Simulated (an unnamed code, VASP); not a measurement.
Ga2O3: VASP beside the unnamed code

```
CELL_PARAMETERS angstrom
2.52872 1.45996 4.54104
-2.52872 1.45996 4.54104
0.00000 -2.91992 4.54104
ATOMIC_POSITIONS crystal
Ga 0.35220 0.35220 0.35220
Ga 0.14046 0.14046 0.14046
Ga 0.64780 0.64780 0.64780
Ga 0.85954 0.85954 0.85954
O 0.55221 0.94587 0.25198
O 0.25198 0.55221 0.94587
O 0.94587 0.25198 0.55221
O 0.44779 0.05413 0.74802
O 0.74802 0.44779 0.05413
O 0.05413 0.74802 0.44779
```

Change from the starting cell: mode 4 (142.6 1/cm) frozen in, largest displacement +0.050 Å.

Alike in both runs: task single point; functional PBE; k mesh 6 × 6 × 6; occupations gaussian, width 0.05 eV; no spin polarisation.

|  | VASP | unnamed code |
| --- | --- | --- |
| version | VASP 6.6.1 | unnamed code |
| potentials or method | VASP PAW PBE potentials, release 64 (Ga_d, O) | scalar-relativistic, plane waves, PAW |
| plane-wave cutoff (eV) | 600 | 420 |
| valence electrons in the cell | 88 | 88 |

|  | VASP | unnamed code | unnamed code less VASP |
| --- | --- | --- | --- |
| gap on the k mesh at the Fermi level (eV) | 2.39 | 2.40 | +0.008 |
| least direct gap on the mesh (eV) | 2.62 | 2.63 | +0.007 |
| pressure (GPa) | 0.8 | 0.2 | -0.63 |
| traceless stress, the component that is largest in VASP (GPa) | -0.07 | 0.01 | +0.082 |
| rms of the force components (eV/Å) | 0.099 | 0.096 | -0.0032 |

How long it took:

- unnamed code: 6.5 s of wall time on 2 threads of an Arm Neoverse V1, started by `dft run input.yaml --threads 2 --pin off --max-ram 5120MiB --backend cpu --events-out ev --progress --plain --runs-dir out`.

Each run was timed once on a host shared with other jobs, which can slow it. A run may also have computed things that aren't shown. The unnamed code was a development build. These times show the scale of the cost.
